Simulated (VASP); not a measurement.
MgTe:

```
Te Mg
1.0
     0.00000    3.23200    3.23200
     3.23200    0.00000    3.23200
     3.23200    3.23200    0.00000
Te Mg
1 1
Direct
  0.25000 0.25000 0.25000
  0.00000 0.00000 0.00000
```

Base run:

* Program: VASP 6.6.1
* Functional: HSE06
* Potentials or basis: VASP PAW PBE potentials, release 64 (Te, Mg)
* Cutoff: 520 eV
* k mesh: 6 × 6 × 6
* Occupations: gaussian, width 0.01 eV
* Spin: no spin polarisation

Its results: band gap on the k mesh 3.16 eV, direct; pressure -0.2 GPa.

Question: After a change of settings the same cell gave: band gap on the k mesh 2.41 eV, direct; pressure 0.8 GPa. Which change was it?
A. functional from HSE06 to PBEsol; cutoff from 520 eV to 600 eV; k mesh from 6 × 6 × 6 to 8 × 8 × 8
B. functional from HSE06 to PBE; cutoff from 520 eV to 600 eV; k mesh from 6 × 6 × 6 to 4 × 4 × 4
C. k mesh from 6 × 6 × 6 to 4 × 4 × 4
D. functional from HSE06 to r2SCAN; cutoff from 520 eV to 660 eV; k mesh from 6 × 6 × 6 to 8 × 8 × 8

Answer: B.

Caveats: some runs use coarse meshes; spin-orbit coupling is left out, which moves the levels of the heavy elements; the PAW data sets were made with another functional, which shifts forces and pressure a little (some runs).

Wall times with 2 atoms in the input: PBE single point, 5.7 s; PBEsol single point, 11 s; r2SCAN single point, 54 s; HSE06 single point (2 runs), 85 s to 8.5 min each. They ran on one MPI rank of Intel Xeon 6975P-C (Granite Rapids). Launch command: `mpirun -np 1 vasp_std > vasp.out`. Each time covers all that its run computed. The hosts were shared with other jobs.
